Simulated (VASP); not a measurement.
Set up this calculation in VASP 6.6.1, as the native input.

```
Task                   : single point
Functional             : PBE
Potentials or basis    : VASP PAW PBE potentials, release 64 (Ca_sv)
Cutoff                 : 520 eV
k mesh                 : 22 × 22 × 22
Occupations            : fermi-dirac, width 0.0612256 eV
Spin                   : no spin polarisation
Dipole correction      : no
Further INCAR settings : ALGO = Normal; EDIFF = 1e-06; NBANDS = 17
```

The structure of Ca lies in POSCAR:

```
Ca
1.0
    0.0000000000      4.3382459801      4.3382459801
    4.3382459801      0.0000000000      4.3382459801
    4.3382459801      4.3382459801      0.0000000000
Ca
2
Direct
    0.0000000000      0.0000000000      0.0000000000
    0.2500000000      0.2500000000      0.2500000000
```

This isn't the form of Ca at room conditions, which is fcc.

These files were run (other wordings do the same):

INCAR

```
SYSTEM = Ca
ALGO = Normal
EDIFF = 1E-6
ENCUT = 520
GGA = PE
ISIF = 2
ISMEAR = -1
LASPH = .TRUE.
LCHARG = .FALSE.
LREAL = .FALSE.
LWAVE = .FALSE.
NBANDS = 17
NELM = 80
PREC = Accurate
SIGMA = 0.06122561905347299
```

KPOINTS

```
k-points
0
G
  22 22 22
  0 0 0
```

Potentials or basis: VASP PAW PBE potentials, release 64 (Ca_sv).

Run with:

```console
$ cat potpaw_PBE.64/Ca_sv/POTCAR > POTCAR
$ mpirun -np 1 vasp_std > vasp.out
```

Results of the run:

* Pressure: -0.1 GPa
* Band gap on the k mesh: zero (bands 10 and 11 overlap by 0.76 eV)

It took 22 min on 1 thread of Intel Xeon 8259CL, with other jobs on the host, peak memory 0.89 GiB.
